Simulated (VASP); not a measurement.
AlNi2: single point with r2SCAN

The system is AlNi2.

```
Al Ni
1.0
     3.88340    0.00360    0.04189
    -1.93859    3.38846   -0.04717
     0.05170   -0.03737    4.80056
Al Ni
2 4
Direct
  0.29415 0.66329 0.20072
  0.64491 0.33812 0.79981
  0.34460 0.66672 0.66133
  0.68065 0.35083 0.31908
  0.00364 0.01153 0.50678
  0.98870 0.98625 0.01781
```

```json
{
  "Program": "VASP 6.6.1",
  "Task": "single point",
  "Functional": "r2SCAN",
  "Potentials or basis": "VASP PAW PBE potentials, release 64 (Al, Ni)",
  "Cutoff": "520 eV",
  "k mesh": "2 × 2 × 2",
  "Occupations": "gaussian, width 0.1 eV",
  "Spin": "no spin polarisation"
}
```

| Item | Value |
| --- | --- |
| Pressure | 15.0 GPa |
| Largest force | 2.654 eV/Å |
| Band gap on the k mesh | zero (band 23 reaches 14.97 eV, above the bottom of band 24 at 10.43 eV) |

Forces in eV/Å, atoms in the order of the input:
```
Al   2.165  0.629 -1.400
Al   1.087 -0.408  0.915
Ni  -1.023  0.437  1.523
Ni  -1.585 -1.011 -0.312
Ni   0.064 -0.194  0.319
Ni  -0.707  0.548 -1.045
```

Stress tensor (GPa, compression positive):
```
15.08  2.83  0.05
 2.83 14.30 -1.38
 0.05 -1.38 15.57
```

Levels at points of the mesh, in eV from the Fermi level:
```
           k point  band 20  band 21  band 22  band 23  band 24  band 25  band 26  band 27
(0.00, 0.00, 0.00)    -0.47    -0.39    -0.33     1.04     3.57     3.80     4.48     4.60
(0.50, 0.00, 0.00)    -0.60    -0.51    -0.38    -0.25    -0.04     1.48     2.22     4.16
(0.00, 0.50, 0.00)    -0.58    -0.53    -0.32    -0.24    -0.03     1.30     2.29     4.23
(0.50, 0.50, 0.00)    -0.60    -0.53    -0.46    -0.36    -0.04     1.73     2.49     3.94
(0.00, 0.00, 0.50)    -0.57    -0.50    -0.48     4.50     4.52     4.67     5.03     5.22
(0.50, 0.00, 0.50)    -0.76    -0.47    -0.40    -0.09     0.05     1.84     2.38     4.07
(0.00, 0.50, 0.50)    -0.69    -0.49    -0.35    -0.06     0.06     1.94     2.42     4.18
(0.50, 0.50, 0.50)    -0.81    -0.54    -0.49    -0.06     0.15     1.84     2.34     4.08
```

It took 2.6 min on 1 thread of Intel(R) Xeon(R) Platinum 8259CL CPU @ 2.50GHz (Skylake/Cascade Lake) (shared host), peak memory 0.18 GiB.

Caveat: the k points lie up to 0.93 Å⁻¹ apart; the PAW data sets were made with another functional, which shifts forces and pressure a little. Spin polarisation is off, so any magnetic state and its effect on volume and gap are missing.
